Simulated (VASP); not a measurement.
A run of VASP 6.6.1 is set up as follows.

Contents of INCAR:

```
SYSTEM = CoSn
ALGO = Fast ; EDIFF = 1E-6
ENCUT = 520 ; GGA = PS
ISIF = 2 ; ISMEAR = 0
LASPH = .TRUE. ; LCHARG = .FALSE.
LREAL = .FALSE. ; LWAVE = .FALSE.
NBANDS = 44 ; NELM = 100
PREC = Accurate ; SIGMA = 0.15
```

The input KPOINTS:

```
k-points
0
G
  12 12 12
  0 0 0
```

POSCAR

```
CoSn
1.0
    5.2197158240      0.0000000000      0.0000000000
   -2.6098579120      4.5204065041      0.0000000000
    0.0000000000      0.0000000000      4.1684718855
Co Sn
3 3
Direct
    0.0000000000      0.5000000000     -0.0072488112
    0.5000000000      0.5000000000     -0.0072488112
    0.5000000000      0.0000000000     -0.0072488112
    0.6666666667      0.3333333333      0.4928034298
    0.3333333333      0.6666666667      0.4928034298
    0.0000000000      0.0000000000      0.0251890868
```

Potentials or basis: VASP PAW PBE potentials, release 64 (Co, Sn_d).

Run with:

```sh
$ cat potpaw_PBE.64/Co/POTCAR potpaw_PBE.64/Sn_d/POTCAR > POTCAR
$ mpirun -np 1 vasp_std > vasp.out
```

Question: Estimate the largest force.

Answer: 0.522 eV/Å.

Question: What does it give for the pressure?

Answer: -0.1 GPa.

Question: What does it give for the band gap on the k mesh?

Answer: Zero (an odd number of electrons rules out a gap without spin polarisation).

Forces in eV/Å, atoms in the order of the input:
```
Co   0.000  0.000  0.073
Co   0.000  0.000  0.073
Co   0.000  0.000  0.073
Sn   0.000  0.000  0.152
Sn   0.000  0.000  0.152
Sn   0.000  0.000 -0.522
```

Caveat: the cell differs from its parent crystal (atoms displaced along a vibrational mode); the PAW data sets were made with another functional, which shifts forces and pressure a little; spin-orbit coupling is left out, which moves the levels of the heavy elements; the run has no spin polarisation. Spin polarisation is off, so any magnetic state and its effect on volume and gap are missing.

A run of the PBEsol single point behind this (6 atoms in its input) took 4.6 min of wall time on one MPI rank of AMD EPYC 9R45 (Zen 5). The host was shared with other jobs.
